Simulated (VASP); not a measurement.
# W (Im-3m) in VASP: single point with r2SCAN+rVV10

Aim: the single point of W with r2SCAN+rVV10.

Program: VASP 6.6.1. These are calculated values, not measurements. Logs are shortened: lines on timing, memory, paths and dates and some standing lists are left out, and cuts for length are marked.

**1. The cell of the first run**

Symmetry: Im-3m, No. 229, cubic system. Conventional cell: a = 3.161 Å, b = 3.161 Å, c = 3.161 Å, α = 90.00°, β = 90.00°, γ = 90.00°. Within 3.6 Å of W (site symmetry m-3m) lie 14 W at 2.74 to 3.16 Å.

**2. Single point, r2SCAN+rVV10**

Contents of POSCAR:

```
W
1.0
   -1.5803220128      1.5803220128      1.5803220128
    1.5803220128     -1.5803220128      1.5803220128
    1.5803220128      1.5803220128     -1.5803220128
W
1
Direct
    0.0000000000      0.0000000000      0.0000000000
```

Contents of INCAR.step1:

```
PREC = Accurate
ENCUT = 550
ISMEAR = 0
SIGMA = 0.1
LREAL = F
LASPH = T
NELM = 120
NBANDS = 13
GGA = PE
ALGO = Normal
EDIFF = 1E-5
LWAVE = T
LCHARG = F
GGA_COMPAT = F
```

Contents of INCAR.step2:

```
PREC = Accurate
ENCUT = 550
EDIFF = 1E-6
ISMEAR = 0
SIGMA = 0.1
LREAL = F
LASPH = T
NELM = 120
ALGO = Normal
ISIF = 2
LWAVE = F
LCHARG = F
METAGGA = R2SCAN
LMIXTAU = T
LUSE_VDW = T
IVDW_NL = 2
BPARAM = 11.95
CPARAM = 0.0093
NBANDS = 13
ISTART = 1
GGA_COMPAT = F
```

Contents of KPOINTS:

```
regular mesh
0
Gamma
  18 18 18
```

Potentials or basis: VASP PAW PBE potentials, release 64 (W_sv).

Run with:

```
$ cat potpaw_PBE.64/W_sv/POTCAR > POTCAR
$ cp INCAR.step1 INCAR
$ mpirun -np 1 vasp_std > vasp.out
$ cp INCAR.step2 INCAR
$ mpirun -np 1 vasp_std > vasp.out
```

OUTCAR:

```text
PREC = Accurate
   ENCUT = 550
   EDIFF = 1E-6
   ISMEAR = 0
   LREAL = F
   LASPH = T
   NELM = 120
   ISIF = 2
   METAGGA = R2SCAN
   IVDW_NL = 2
   BPARAM = 11.95
   ISTART = 1

 ion  position               nearest neighbor table
   1  0.000  0.000  0.000-

  LATTYP: Found a body centered cubic cell.
 ALAT       =     3.1606440256

  Lattice vectors:

 A1 = (  -1.5803220128,   1.5803220128,   1.5803220128)
 A2 = (   1.5803220128,  -1.5803220128,   1.5803220128)
 A3 = (   1.5803220128,   1.5803220128,  -1.5803220128)

Analysis of symmetry for initial positions (statically):
=====================================================================
 Subroutine PRICEL returns:
 Original cell was already a primitive cell.

 Routine SETGRP: Setting up the symmetry group for a
 body centered cubic supercell.

 Subroutine GETGRP returns: Found 48 space group operations
 (whereof 48 operations were pure point group operations)
 out of a pool of 48 trial point group operations.

The static configuration has the point symmetry O_h .

Analysis of symmetry for dynamics (positions and initial velocities):
=====================================================================
 Subroutine PRICEL returns:
 Original cell was already a primitive cell.

 Routine SETGRP: Setting up the symmetry group for a
 body centered cubic supercell.

 Subroutine GETGRP returns: Found 48 space group operations
 (whereof 48 operations were pure point group operations)
 out of a pool of 48 trial point group operations.

The dynamic configuration has the point symmetry O_h .

 Subroutine INISYM returns: Found 48 space group operations
 (whereof 48 operations are pure point group operations),
 and found     1 'primitive' translations

----------------------------------------------------------------------------------------

                                     Primitive cell

  volume of cell :      15.7869

  direct lattice vectors                    reciprocal lattice vectors
    -1.580322013  1.580322013  1.580322013     0.000000000  0.316391214  0.316391214
     1.580322013 -1.580322013  1.580322013     0.316391214  0.000000000  0.316391214
     1.580322013  1.580322013 -1.580322013     0.316391214  0.316391214  0.000000000
[... 81 lines left out ...]
   NELM   =    120;   NELMIN=  2; NELMDL=  0     # of ELM steps
   EDIFF  = 0.1E-05   stopping-criterion for ELM
   LREAL  =      F    real-space projection
   EDIFFG = 0.1E-04   stopping-criterion for IOM
   NSW    =      0    number of steps for IOM
   IBRION =     -1    ionic relax: 0-MD 1-quasi-New 2-CG
   NFREE  =      0    steps in history (QN), initial steepest desc. (CG)
   ISIF   =      2    stress and relaxation
   ISYM   =      2    0-nonsym 1-usesym 2-fastsym
   POTIM  = 0.5000    time-step for ionic-motion
   TEBEG  =    0.0;   TEEND  =   0.0 temperature during run
   PSTRESS=    0.0 pullay stress
   NELECT =      14.0000    total number of electrons
   NUPDOWN=      -1.0000    fix difference up-down
   EMIN   =  10.00;   EMAX   =-10.00  energy-range for DOS
   EFERMI =   0.00;   METHOD = LEGACY
   ISMEAR =     0;   SIGMA  =   0.10  broadening in eV -4-tet -1-fermi 0-gaus
   EFERMI_NEDOS =   21; number of points for ismear=-14 and -15
   IALGO  =     38    algorithm
   IMIX   =      4    mixing-type and parameters
     AMIX     =   0.40;   BMIX     =  1.00
     AMIX_MAG =   1.60;   BMIX_MAG =  1.00
  volume/ion in A,a.u.               =      15.79       106.54
  Fermi-wavevector in a.u.,A,eV,Ry     =   1.572843  2.972241 33.658552  2.473834
  Thomas-Fermi vector in A             =   2.674216
   LORBIT       =      0    0 simple, 1 ext, 2 COOP (PROOUT), +10 PAW based schemes
   METAGGA = R2SCAN    functional components
   LHFCALC =     F    Hartree Fock is set to
   AEXX    =    0.0000 exact exchange contribution
   IVDW_NL    =     2    kernel type
   BPARAM     =11.9500
   IVDW    =     0    specifies the selected vdW correction
   LEPSILON=     F    determine dielectric tensor
   LRPA    =     F    only Hartree local field effects (RPA)
 non-spin polarized calculation
 Gauss-broadening in eV      SIGMA  =   0.10
  energy-cutoff  :      550.00
  volume of cell :       15.79
 maximum number of plane-waves:       476
 NGX is ok and might be reduce to    24

 number of electron      14.0000001 magnetization

 Free energy of the ion-electron system (eV)
  ---------------------------------------------------
  ext. energy  EPLUGINS =         0.00000000
  ---------------------------------------------------
  free energy    TOTEN  =       -51.13443396 eV

  energy without entropy =      -51.13088351  energy(sigma->0) =      -51.13265873

 E-fermi :  11.3346     XC(G=0): -15.0039

 val. band max:       11.3277852801   @ k =  -0.1667   0.1667   0.0556
 cond. band min:      11.3479059612   @ k =  -0.3889   0.3889   0.2778
 fundamental gap:      0.0201206811
 Fermi energy:        11.3345691772

 k-point     1 :       0.0000    0.0000    0.0000
  band No.  band energies     occupation
      1     -64.7441      2.00000
      2     -27.5982      2.00000
      3     -27.5982      2.00000
      4     -27.5982      2.00000
      5       1.1732      2.00000
      6      10.0567      2.00000
      7      10.0567      2.00000
      8      10.0567      2.00000
      9      13.9186      0.00000
     10      13.9186      0.00000
     11      26.5946      0.00000
     12      26.5946      0.00000
     13      26.5946      0.00000
[... 354 lines left out ...]
  band No.  band energies     occupation
      1     -64.5897      2.00000
      2     -28.9060      2.00000
      3     -28.0858      2.00000
      4     -27.6677      2.00000
      5       5.2006      2.00000
      6       7.7287      2.00000
      7      10.6241      2.00000
      8      13.6057      0.00000
      9      15.0219      0.00000
     10      18.0235      0.00000
     11      22.9189      0.00000
     12      24.5490      0.00000
     13      28.9929      0.00000

 [... further k-points ...]
[... 5 lines left out ...]
  --------------------------------------------------------------------------------------
  -------------------------------------------------------------------------------------
  Total        0.2026142      0.2026142      0.2026142      0.0000000      0.0000000     -0.0000000
  in kB       20.5628688     20.5628688     20.5628688      0.0000000      0.0000000     -0.0000000
  external PRESSURE =      20.5628688 kB  Pullay stress =       0.0000000 kB

 VOLUME and BASIS-vectors are now :
 -----------------------------------------------------------------------------
  energy-cutoff  :      550.00
  volume of cell :       15.79
      direct lattice vectors                 reciprocal lattice vectors
    -1.580322013  1.580322013  1.580322013     0.000000000  0.316391214  0.316391214
     1.580322013 -1.580322013  1.580322013     0.316391214  0.000000000  0.316391214
     1.580322013  1.580322013 -1.580322013     0.316391214  0.316391214  0.000000000

 POSITION                                       TOTAL-FORCE (eV/Angst)
 -----------------------------------------------------------------------------------
      0.00000      0.00000      0.00000        -0.000000      0.000000     -0.000000
 -----------------------------------------------------------------------------------
    total drift:                                0.000000      0.000000      0.000000

  FREE ENERGIE OF THE ION-ELECTRON SYSTEM (eV)
  ---------------------------------------------------
  free  energy   TOTEN  =       -51.1344339565 eV

  energy  without entropy=      -51.1308835083  energy(sigma->0) =      -51.13265873
```

Wall time 1.7 min (1 thread of Intel Xeon 8481C, shared host); peak memory 0.25 GiB.

What came out:

| Quantity | Value |
| --- | --- |
| Free energy | -51.1344 eV |
| Pressure | 2.1 GPa |
| Band gap on the k mesh | zero (bands 7 and 8 overlap by 6.67 eV) |

Caveat: the PAW data sets were made with another functional, which shifts forces and pressure a little; spin-orbit coupling is left out, which moves the levels of the heavy elements.

The gap in the log of VASP goes by the Fermi energy; the results here count the filled bands.